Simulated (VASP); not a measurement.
## CdH3: relaxation of cell and atoms with PBE

The system is CdH3.

```xyz
4
Lattice="2.7815 0.0000 0.0000 -1.3908 2.4089 0.0000 0.0000 0.0000 6.3385" Properties=species:S:1:pos:R:3 pbc="T T T"
Cd    0.0000    0.0000    0.0000
H     1.3908    0.0000    3.1693
H    -0.6954    1.2044    3.1693
H     0.6954    1.2044    3.1693
```

The cell was generated, and may not be a known phase.

```json
{"Program": "VASP 6.6.1", "Task": "relaxation of cell and atoms", "Functional": "PBE", "Potentials or basis": "VASP PAW PBE potentials, release 64 (Cd, H)", "Cutoff": "600 eV", "k mesh": "18 × 18 × 8", "Occupations": "gaussian, width 0.1 eV", "Spin": "no spin polarisation", "Dipole correction": "no", "Further INCAR settings": "ALGO = Normal; EDIFF = 1e-07; IBRION = 2; EDIFFG = -0.01; NSW = 100; ISIF = 3"}
```

```yaml
Relaxed_volume: 10.18 Å³/atom
Relaxed_cell: a = 2.780 Å, b = 2.780 Å, c = 6.088 Å, α = 90.00°, β = 90.00°, γ = 120.00°
Space_group_after_relaxing_to_0.1_Å: P6/mmm (No. 191)
Energy_gained_by_relaxing: 0.8 meV/atom
Ionic_steps: 12
Pressure_after_relaxing: 0.1 GPa
Band_gap_on_the_k_mesh: zero (an odd number of electrons rules out a gap without spin polarisation)
```

Stress tensor (GPa, compression positive):
```
0.09 0.00 0.00
0.00 0.09 0.00
0.00 0.00 0.01
```

Step by step:
| step | energy change (eV) | largest force (eV/Å) | pressure (GPa) | volume (Å³) |
| --- | --- | --- | --- | --- |
| 1 | 0.0000 | 0.0000 | -0.30 | 42.47 |
| 2 | -0.0003 | 0.0000 | -0.22 | 42.35 |
| 3 | -0.0010 | 0.0000 | 0.02 | 41.98 |
| 4 | -0.0011 | 0.0000 | 0.56 | 41.25 |
| 5 | -0.0013 | 0.0000 | 0.35 | 41.53 |
| 6 | -0.0015 | 0.0000 | 0.34 | 41.49 |
| 7 | -0.0020 | 0.0000 | 0.31 | 41.36 |
| 8 | -0.0027 | 0.0000 | 0.24 | 41.09 |
| 9 | -0.0031 | 0.0000 | 0.15 | 40.56 |
| 10 | -0.0031 | 0.0000 | 0.15 | 40.62 |
| 11 | -0.0031 | 0.0000 | 0.16 | 40.65 |
| 12 | -0.0032 | 0.0000 | 0.06 | 40.74 |

Final structure:
```xyz
4
Lattice="2.7796 0.0000 0.0000 -1.3898 2.4072 0.0000 0.0000 0.0000 6.0884" Properties=species:S:1:pos:R:3 pbc="T T T"
Cd    0.0000    0.0000    0.0000
H     1.3898    0.0000    3.0442
H    -0.6949    1.2036    3.0442
H     0.6949    1.2036    3.0442
```

Levels at points of the mesh, in eV from the Fermi level:
| k point | band 5 | band 6 | band 7 | band 8 | band 9 | band 10 | band 11 |
| --- | --- | --- | --- | --- | --- | --- | --- |
| (0.00, 0.00, 0.00) | -8.41 | -8.41 | -6.43 | -1.52 | 8.90 | 8.90 | 8.99 |
| (0.50, 0.00, 0.00) | -7.83 | -6.08 | -3.20 | -0.54 | 2.02 | 4.85 | 6.41 |
| (0.00, 0.00, 0.50) | -8.41 | -8.41 | -6.98 | 0.25 | 4.40 | 8.90 | 8.90 |
| (0.50, 0.00, 0.50) | -7.83 | -5.98 | -3.22 | -0.83 | 1.49 | 6.37 | 6.45 |

It took 4.9 min on 1 thread of Intel Xeon 8481C (shared host), peak memory 0.28 GiB.

Caveat: an odd number of electrons without spin polarisation forces a metal; a magnetic or distorted state may lie lower.
